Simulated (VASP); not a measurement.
**AsH3: single point with PBE**

The system is AsH3, in a box.

```xyz
4
Lattice="12.5572 0.0000 0.0000 0.0000 13.0572 0.0000 0.0000 0.0000 13.5572" Properties=species:S:1:pos:R:3 pbc="T T T"
As    6.6084    6.6540    6.2070
H     6.6435    5.3906    7.0736
H     6.9205    7.5293    7.4256
H     5.1030    6.8084    6.4488
```

```yaml
Program: VASP 6.6.1
Task: single point
Functional: PBE
Potentials_or_basis: VASP PAW PBE potentials, release 64 (As_d, H)
Cutoff: 400 eV
k_mesh: 1 × 1 × 1
Occupations: gaussian, width 0.005 eV
Spin: no spin polarisation
```

| Property | Result |
| --- | --- |
| Largest force | 0.031 eV/Å |
| Gap between the frontier levels | 5.97 eV |

Forces on the atoms (eV/Å):
```
As  -0.016 -0.006  0.026
H    0.003  0.010 -0.009
H   -0.001 -0.006 -0.013
H    0.015  0.001 -0.004
```

Levels at points of the mesh, in eV from the valence-band top:
```tsv
k point	band 7	band 8	band 9	band 10	band 11	band 12
(0.00, 0.00, 0.00)	-1.99	-1.99	0.00	5.97	6.39	6.40
```

Wall time 2.9 min on 1 thread of AMD EPYC 7R43 64-Core Processor (Zen 3), on a shared host, peak memory 1 GiB.
